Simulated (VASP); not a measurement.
# SiS2 (I-42d) in VASP: a series of runs, part 2 of 2

VASP 6.6.1. The steps go on from the part before.

## 3. Single point, PBE

This run uses another cell than the first one, of 23.18 Å³/atom, 1.086 times its volume.

Contents of INCAR:

```
PREC = Accurate
ENCUT = 500
EDIFF = 1E-6
ISMEAR = 0
SIGMA = 0.02
LREAL = False
LASPH = True
NELM = 120
ALGO = Normal
ISIF = 2
LWAVE = False
LCHARG = True
GGA = PE
LELF = True
LVHAR = True
NBANDS = 25
GGA_COMPAT = False
```

Contents of KPOINTS:

```
regular mesh
0
Gamma
  6 6 6
```

Contents of POSCAR:

```
SiS2
1.0
   -2.8230612204      2.8230612204      4.3632001710
    2.8230612204     -2.8230612204      4.3632001710
    2.8230612204      2.8230612204     -4.3632001710
Si S
2 4
Direct
    0.0000000000      0.0000000000      0.0000000000
    0.7500000000      0.2500000000      0.5000000000
    0.3750000000      0.3389284095      0.4639284095
    0.6610715905      0.1250000000      0.0360715905
    0.8750000000      0.9110715905      0.5360715905
    0.0889284095      0.6250000000      0.9639284095
```

Potentials or basis: VASP PAW PBE potentials, release 64 (Si, S).

Run with:

```
$ cat potpaw_PBE.64/Si/POTCAR potpaw_PBE.64/S/POTCAR > POTCAR
$ mpirun -np 1 vasp_std > vasp.out
```

OUTCAR:

```text
PREC = Accurate
   ENCUT = 500
   EDIFF = 1E-6
   ISMEAR = 0
   LREAL = False
   LASPH = True
   NELM = 120
   ISIF = 2
   GGA = PE

 ion  position               nearest neighbor table
   1  0.000  0.000  0.000-   5 2.15   4 2.15   3 2.15   6 2.15
   2  0.750  0.250  0.500-   4 2.15   3 2.15   5 2.15   6 2.15
   3  0.375  0.339  0.464-   1 2.15   2 2.15
   4  0.661  0.125  0.036-   2 2.15   1 2.15
   5  0.875  0.911  0.536-   1 2.15   2 2.15
   6  0.089  0.625  0.964-   1 2.15   2 2.15

[... 881 lines left out ...]
  -------------------------------------------------------------------------------------
  Total       -0.1941917     -0.1941917     -0.1570445      0.0000000      0.0000000      0.0000000
  in kB       -2.2368427     -2.2368427     -1.8089544      0.0000000      0.0000000      0.0000000
  external PRESSURE =      -2.0942133 kB  Pullay stress =       0.0000000 kB

 VOLUME and BASIS-vectors are now :
 -----------------------------------------------------------------------------
  energy-cutoff  :      500.00
  volume of cell :      139.09
      direct lattice vectors                 reciprocal lattice vectors
    -2.823061220  2.823061220  4.363200171     0.000000000  0.177112702  0.114594788
     2.823061220 -2.823061220  4.363200171     0.177112702  0.000000000  0.114594788
     2.823061220  2.823061220 -4.363200171     0.177112702  0.177112702  0.000000000

 POSITION                                       TOTAL-FORCE (eV/Angst)
 -----------------------------------------------------------------------------------
      0.00000      0.00000      0.00000         0.000000     -0.000000     -0.000000
     -0.00000      2.82306      2.18160         0.000000     -0.000000      0.000000
      1.20787      1.41153      1.09080        -0.028820     -0.000000      0.000000
     -1.41153      1.61520      3.27240         0.000000      0.028820     -0.000000
      1.61520      1.41153      5.45400         0.028820     -0.000000     -0.000000
      4.23459      1.20787     -1.09080         0.000000     -0.028820      0.000000
 -----------------------------------------------------------------------------------
    total drift:                                0.000000      0.000000      0.000000

  FREE ENERGIE OF THE ION-ELECTRON SYSTEM (eV)
  ---------------------------------------------------
  free  energy   TOTEN  =       -31.1365366801 eV

  energy  without entropy=      -31.1365366801  energy(sigma->0) =      -31.13653668
```

OSZICAR:

```text
N       E                     dE             d eps       ncg     rms          rms(c)
DAV:   1     0.146166364861E+03    0.14617E+03   -0.12730E+04  1500   0.103E+03
DAV:   2    -0.198253554354E+02   -0.16599E+03   -0.15554E+03  2009   0.187E+02
DAV:   3    -0.316322909573E+02   -0.11807E+02   -0.11704E+02  1980   0.529E+01
DAV:   4    -0.318487133796E+02   -0.21642E+00   -0.21621E+00  1872   0.867E+00
DAV:   5    -0.318546945917E+02   -0.59812E-02   -0.59794E-02  2012   0.142E+00    0.165E+01
DAV:   6    -0.312078610008E+02    0.64683E+00   -0.10020E+00  1699   0.420E+00    0.108E+01
DAV:   7    -0.311415192019E+02    0.66342E-01   -0.49348E-01  1849   0.299E+00    0.267E+00
DAV:   8    -0.311361111799E+02    0.54080E-02   -0.53268E-02  1835   0.110E+00    0.732E-01
DAV:   9    -0.311364410360E+02   -0.32986E-03   -0.40167E-03  1951   0.357E-01    0.271E-01
DAV:  10    -0.311364593744E+02   -0.18338E-04   -0.82686E-04  1908   0.136E-01    0.132E-01
DAV:  11    -0.311365199125E+02   -0.60538E-04   -0.10273E-04  1886   0.613E-02    0.276E-02
DAV:  12    -0.311365353567E+02   -0.15444E-04   -0.20868E-05  1941   0.257E-02    0.259E-02
DAV:  13    -0.311365365384E+02   -0.11817E-05   -0.22189E-06  1486   0.810E-03    0.824E-03
DAV:  14    -0.311365366801E+02   -0.14165E-06   -0.36479E-07  1141   0.394E-03
   1 F= -.31136537E+02 E0= -.31136537E+02  d E =-.213384E-12
```

stdout:

```text
POSCAR found type information on POSCAR SiS
 POSCAR found :  2 types and       6 ions
 scaLAPACK will be used
 LDA part: xc-table for (Slater+PW92), standard interpolation
 POSCAR, INCAR and KPOINTS ok, starting setup
 FFT: planning ... GRIDC
 FFT: planning ... GRID_SOFT
 FFT: planning ... GRID
 WAVECAR not read
 entering main loop
```

Run time: 3.6 min. Hardware: 1 thread of Intel Xeon 8259CL, shared host; peak memory 0.34 GiB.

What came out:

* Free energy: -31.1365 eV
* Pressure: -0.2 GPa
* Largest force: 0.029 eV/Å
* Band gap on the k mesh: 3.31 eV, indirect (least direct gap 3.39 eV)

Forces in eV/Å, atoms in the order of the input:
```
Si   0.000  0.000  0.000
Si   0.000  0.000  0.000
S   -0.029  0.000  0.000
S    0.000  0.029  0.000
S    0.029  0.000  0.000
S    0.000 -0.029  0.000
```

Levels at points of the mesh, in eV from the valence-band top:
```csv
k point,band 12,band 13,band 14,band 15,band 16,band 17,band 18,band 19,band 20,band 21
"(0.00, 0.00, 0.00)",-1.26,-1.26,-0.50,-0.50,-0.15,3.31,4.03,4.46,5.55,5.55
"(0.50, 0.00, 0.00)",-2.06,-0.95,-0.87,-0.28,-0.22,3.71,4.31,4.58,4.88,6.08
"(0.50, 0.50, 0.00)",-1.77,-0.70,-0.70,-0.22,-0.22,3.74,3.74,4.75,4.75,5.28
"(0.50, 0.50, 0.50)",-1.87,-1.80,-1.80,-0.13,-0.13,3.52,3.52,3.75,3.75,5.89
```
